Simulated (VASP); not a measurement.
Input of a VASP 6.6.1 run:

The input INCAR:

```
SYSTEM = BaTiO3
PREC = Accurate
ENCUT = 1340
EDIFF = 1E-6
ISMEAR = 0
SIGMA = 0.05
LREAL = .FALSE.
LASPH = .TRUE.
NELM = 120
ALGO = Normal
ISIF = 2
LWAVE = .FALSE.
LCHARG = .FALSE.
GGA = PE
NBANDS = 28
GGA_COMPAT = .FALSE.
```

Contents of KPOINTS:

```
Automatic mesh
0
G
  8 8 8
  0 0 0
```

Contents of POSCAR:

```
BaTiO3
1.0
    4.1800011360      0.0000000000      0.0000000000
    0.0000000000      4.1800011360      0.0000000000
    0.0000000000      0.0000000000      3.8585100676
Ba Ti O
1 1 3
Direct
    0.0000000000      0.0000000000      0.0000000000
    0.5000000000      0.5000000000      0.5000000000
    0.5000000000      0.5000000000      0.0000000000
    0.5000000000      0.0000000000      0.5000000000
    0.0000000000      0.5000000000      0.5000000000
```

Potentials or basis: VASP PAW PBE potentials, release 64 (Ba_sv, Ti_sv, O_h).

Launch:

```console
$ cat potpaw_PBE.64/Ba_sv/POTCAR potpaw_PBE.64/Ti_sv/POTCAR potpaw_PBE.64/O_h/POTCAR > POTCAR
$ mpirun -np 1 vasp_std > vasp.out
```

**Question.** Predict the pressure.

**Answer.** -2.9 GPa.

**Question.** Predict the band gap on the k mesh.

**Answer.** 1.50 eV (least direct gap 1.69 eV).

Stress tensor (GPa, compression positive):
```
-7.70  0.00  0.00
 0.00 -7.70  0.00
 0.00  0.00  6.56
```

Caveat: the cell differs from its parent crystal (strain +0.040 along x and y, -0.040 along z); the stress differs along the axes, from -8 to 7 GPa; spin-orbit coupling is left out, which moves the levels of the heavy elements. A k mesh can miss the band edges.

Cost: the PBE single point behind this (5 atoms in its input) took 6.1 min of wall time on one MPI rank of Intel Xeon 6975P-C (Granite Rapids). The host was shared with other jobs.
